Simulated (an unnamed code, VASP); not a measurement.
Sn2TeO3: VASP beside the unnamed code

```xyz
6
Lattice="3.2705 -4.6994 0.0000 3.2705 4.6994 0.0000 0.0000 0.0000 3.6184" Properties=species:S:1:pos:R:3 pbc="T T T"
Sn    1.6352   -2.3497    1.8092
Sn    1.6352    2.3497    1.8092
Te    0.0000    0.0000    0.0000
O     3.2705   -2.5149    0.0000
O     3.2705    2.5149    0.0000
O     3.2705    0.0000    1.8092
```

Change from the starting cell: species swapped into the LaAl2Cu3 type (Cmmm, No. 65).

Alike in both runs: functional PBE; k mesh 3 × 3 × 3; occupations gaussian, width 0.15 eV; no spin polarisation.

The unnamed code relaxed the structure, and its values are those at the end. VASP's run is a single point on that final structure, the one shown.

|  | VASP | unnamed code |
| --- | --- | --- |
| version | VASP 6.6.1 | unnamed code |
| potentials or method | VASP PAW PBE potentials, release 64 (Sn_d, Te, O) | scalar-relativistic, plane waves, PAW |
| plane-wave cutoff (eV) | 600 | 420 |
| valence electrons in the cell | 52 | 62 |

|  | VASP | unnamed code | unnamed code less VASP |
| --- | --- | --- | --- |
| gap on the k mesh at the Fermi level (eV) | none | none | - |
| pressure (GPa) | 0.2 | 0.4 | +0.17 |
| rms of the force components (eV/Å) | 0.016 | 0.023 | +0.0070 |

A gap of «none» marks a metal or a gap that the smearing closes. The functional is the same, so the differences come from potentials, cutoffs and numerics. VASP's potentials hold 52 valence electrons a cell and the unnamed code's 62, so a difference there can come from the potentials and not from the codes.

The k mesh is coarse, so the values compare programs but aren't converged. Neither program's run includes spin-orbit coupling.

Time and hardware:

- unnamed code: 37 s of wall time on 1 thread of an Arm Neoverse V1, started by `dft run input.yaml --threads 1 --pin off --max-ram 2560MiB --backend cpu --events-out ev --progress --plain --runs-dir out`.

Each run was timed once on a shared host, so it is rough. The unnamed code's time covers its whole relaxation, of 12 steps. The unnamed code was a development build.
